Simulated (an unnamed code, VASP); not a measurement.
## BeH2 in VASP and in the unnamed code

```
CELL_PARAMETERS angstrom
4.37686 0.00000 0.00000
-2.18843 3.79047 0.00000
0.00000 0.00000 4.71852
ATOMIC_POSITIONS crystal
Be 0.00000 0.50000 0.33333
Be 0.50000 0.50000 0.66667
Be 0.50000 0.00000 0.00000
H 0.80776 0.61553 0.50000
H 0.19224 0.38447 0.50000
H 0.80776 0.19224 0.16667
H 0.19224 0.80776 0.16667
H 0.38447 0.19224 0.83333
H 0.61553 0.80776 0.83333
```

Alike in both runs: task relaxation of cell and atoms; functional PBE; k mesh 6 × 6 × 6; occupations gaussian, width 0.02 eV; no spin polarisation.

|  | VASP | unnamed code |
| --- | --- | --- |
| version | VASP 6.6.1 | unnamed code |
| potentials or method | VASP PAW PBE potentials, release 64 (Be, H), cutoff 600 eV | scalar-relativistic, plane waves, PAW |
| valence electrons in the cell | 12 | 12 |

|  | VASP | unnamed code | unnamed code less VASP |
| --- | --- | --- | --- |
| gap on the k mesh at the Fermi level, each at its own relaxed structure (eV) | 6.00 | 6.00 | +0.006 |
| relaxed volume (Å³/atom) | 8.70 | 8.70 | 0.000 |
| relaxed length of the cell vector where the two differ most (Å) | 4.377 | 4.377 | 0.0000 |

Noted on VASP's run: the relaxation stopped at its first step, so nothing moved.

How long it took:

|  | VASP | unnamed code |
| --- | --- | --- |
| wall time | not given | 3.1 s |
| run on | 1 core | 4 threads |
| processor | virtual AMD Turin | Arm Neoverse V1 |
| launch command | `mpirun -np 1 vasp_std > vasp.out` | `dft run input.yaml --threads 4 --pin off --max-ram 8192MiB --backend cpu --events-out ev --progress --plain --runs-dir out` |

Each time is that of a single run on a shared host, so it is rough. The unnamed code's time covers its whole relaxation, of 2 steps. The unnamed code was a development build. These times show the scale of the cost.
